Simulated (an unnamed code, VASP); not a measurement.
**Two plane-wave programs on LiSi16**

```
Si Li
1.0
     0.00000    5.43000    5.43000
     5.43000    0.00000    5.43000
     5.43000    5.43000    0.00000
Si Li
16 1
Cartesian
  0.0328 -0.0293 -0.0549
  1.4332 1.3558 1.2843
  2.7697 2.6620 -0.0540
  4.0764 3.9995 1.2827
  2.7721 -0.0292 2.6843
  4.0874 1.3461 4.0598
  5.4626 2.6616 2.6843
  6.8636 4.0006 4.0697
  0.0460 2.6949 2.6706
  1.4018 4.0308 4.0469
  2.7373 5.3860 2.6698
  4.0975 6.7642 4.0484
  2.7408 2.6923 5.4061
  4.0999 4.0310 6.7450
  5.4763 5.3866 5.4090
  6.8320 6.7632 6.7446
  5.4936 5.3665 2.6513
```

Alike in both runs: functional PBEsol; k mesh 2 × 2 × 2; occupations fermi-dirac, width 0.02 eV; collinear spin.

The unnamed code relaxed the structure, and its values are those at the end. VASP's run is a single point on that final structure, the one shown.

```csv
,VASP,unnamed code
version,VASP 6.6.1,unnamed code
potentials or method,"VASP PAW PBE potentials, release 64 (Si, Li_sv)","scalar-relativistic, plane waves, PAW"
plane-wave cutoff (eV),520,420
valence electrons in the cell,67,67
```

|  | VASP | unnamed code | unnamed code less VASP |
| --- | --- | --- | --- |
| rms of the force components (eV/Å) | 0.014 | 0.014 | +0.0002 |
| net moment per atom (μB) | 0.00 | 0.00 | 0.000 |

VASP's potentials were made for PBE, not for PBEsol, and the unnamed code warns of the same on its side. The unnamed code's warnings: seeded moment not kept.

The k mesh is coarse, so the values compare programs but aren't converged. Noted on VASP's run: the cutoff is under 1.25 times that of the potentials, so the pressure is a little rough.

Time and hardware:

|  | unnamed code | VASP |
| --- | --- | --- |
| wall time | 181 s | not given |
| run on | 1 thread | 1 core |
| processor | Arm Neoverse V2 | Intel Xeon Platinum 8375C (Ice Lake) |
| launch command | `dft run input.yaml --threads 1 --pin off --max-ram 3072MiB --backend cpu --events-out ev --progress --plain --runs-dir out` | `mpirun -np 1 vasp_std > vasp.out` |

Each run was timed once on a host shared with other jobs, which can slow it. The unnamed code's time covers its whole relaxation, of 11 steps. The unnamed code was a development build.
